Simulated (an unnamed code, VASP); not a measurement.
# C in VASP and in the unnamed code

File INCAR:

```
SYSTEM = C
ALGO = Normal
EDIFF = 1E-8
ENCUT = 520
GGA = PE
ISIF = 2
ISMEAR = -1
LASPH = .TRUE.
LCHARG = .FALSE.
LEFG = .TRUE.
LREAL = .FALSE.
LWAVE = .FALSE.
NBANDS = 11
NELM = 60
PREC = Accurate
SIGMA = 0.05
```

Contents of KPOINTS:

```
k-points
0
G
  18 18 18
  0 0 0
```

POSCAR

```
C
1.0
    0.0000000000      2.1410865032      3.3701728316
    1.2361326873      0.0000000000      3.3701728316
    1.2361326873      2.1410865032      0.0000000000
C
2
Direct
    0.1666700000      0.8333300000      0.1666700000
    0.8333300000      0.1666700000      0.8333300000
```

Input for the unnamed code:

```yaml
crystal:
  lattice:
    - [0.0, 2.1410865032, 3.3701728316]
    - [1.2361326873, 0.0, 3.3701728316]
    - [1.2361326873, 2.1410865032, 0.0]
  atoms:
    - { symbol: C, position: [0.16667, 0.83333, 0.16667] }
    - { symbol: C, position: [0.83333, 0.16667, 0.83333] }
kpoints:
  mp_grid: { grid: [18, 18, 18] }
scf:
  occupations: { method: fermi_dirac, width: 0.05 }
hamiltonian:
  xc: pbe
  pseudopotentials: { kind: paw }
output:
  forces: true
  stress: true
  eigenvalues: true
  efg: { contact_densities: true }
```

Change from the starting cell: volume scaled by 1.02, PAW files.

Alike in both runs: task electric field gradients; functional PBE; k mesh 18 × 18 × 18; occupations fermi-dirac, width 0.05 eV; no spin polarisation.

|  | VASP | unnamed code |
| --- | --- | --- |
| version | VASP 6.6.1 | unnamed code |
| potentials or method | VASP PAW PBE potentials, release 64 (C) | PAW with the unnamed code's default frozen-core files, scalar-relativistic |
| plane-wave cutoff (eV) | 520 | 420 |
| valence electrons in the cell | 8 | 8 |

|  | VASP | unnamed code | unnamed code less VASP |
| --- | --- | --- | --- |
| pressure (GPa) | -0.5 | -1.0 | -0.45 |
| traceless stress, the component that is largest in VASP (GPa) | 4.11 | 4.62 | +0.510 |
| size of Vzz on the site where it differs most (V/Å²) | 30.0 | 22.6 | -7.33 |

The functional is the same, so the differences come from potentials, cutoffs and numerics.

Time and hardware:

- unnamed code: 10 s of wall time on 1 thread of an Arm Neoverse V1, started by `dft run input.yaml --threads 1 --pin off --max-ram 2048MiB --backend cpu --events-out ev --progress --plain --runs-dir out`.

Each run was timed once on a host shared with other jobs, which can slow it. A run may also have computed things that aren't shown. The unnamed code was a development build.
